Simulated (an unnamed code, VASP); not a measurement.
# Two plane-wave programs on TaF

```
CELL_PARAMETERS angstrom
0.00000 2.39830 2.39830
2.39830 0.00000 2.39830
2.39830 2.39830 0.00000
ATOMIC_POSITIONS crystal
Ta 0.00000 0.00000 0.00000
F 0.50000 0.50000 0.50000
```

Change from the starting cell: species swapped into the AgCl type (Fm-3m, No. 225).

Alike in both runs: functional PBE; k mesh 7 × 7 × 7; occupations gaussian, width 0.2 eV; no spin polarisation.

The unnamed code relaxed the structure, and its values are those at the end. VASP's run is a single point on that final structure, the one shown.

|  | VASP | unnamed code |
| --- | --- | --- |
| version | VASP 6.6.1 | unnamed code |
| potentials or method | VASP PAW PBE potentials, release 64 (Ta_pv, F) | scalar-relativistic, plane waves, PAW |
| plane-wave cutoff (eV) | 600 | 420 |
| valence electrons in the cell | 18 | 20 |

|  | VASP | unnamed code | unnamed code less VASP |
| --- | --- | --- | --- |
| gap on the k mesh at the Fermi level (eV) | none | none | - |
| pressure (GPa) | 0.5 | 0.6 | +0.09 |

A gap of «none» marks a metal or a gap that the smearing closes. The functional is the same, so the differences come from potentials, cutoffs and numerics. VASP's potentials hold 18 valence electrons a cell and the unnamed code's 20, so a difference there can come from the potentials and not from the codes.

Neither program's run includes spin-orbit coupling.

How long it took:

|  | unnamed code | VASP |
| --- | --- | --- |
| wall time | 2.9 s | not given |
| run on | 1 thread | 1 core |
| processor | Arm Neoverse V2 | Intel Xeon Platinum 8375C (Ice Lake) |
| launch command | `dft run input.yaml --threads 1 --pin off --max-ram 2560MiB --backend cpu --events-out ev --progress --plain --runs-dir out` | `mpirun -np 1 vasp_std > vasp.out` |

Each run was timed once on a host shared with other jobs, which can slow it. The unnamed code's time covers its whole relaxation, of 4 steps. The unnamed code was a development build. These times show the scale of the cost.
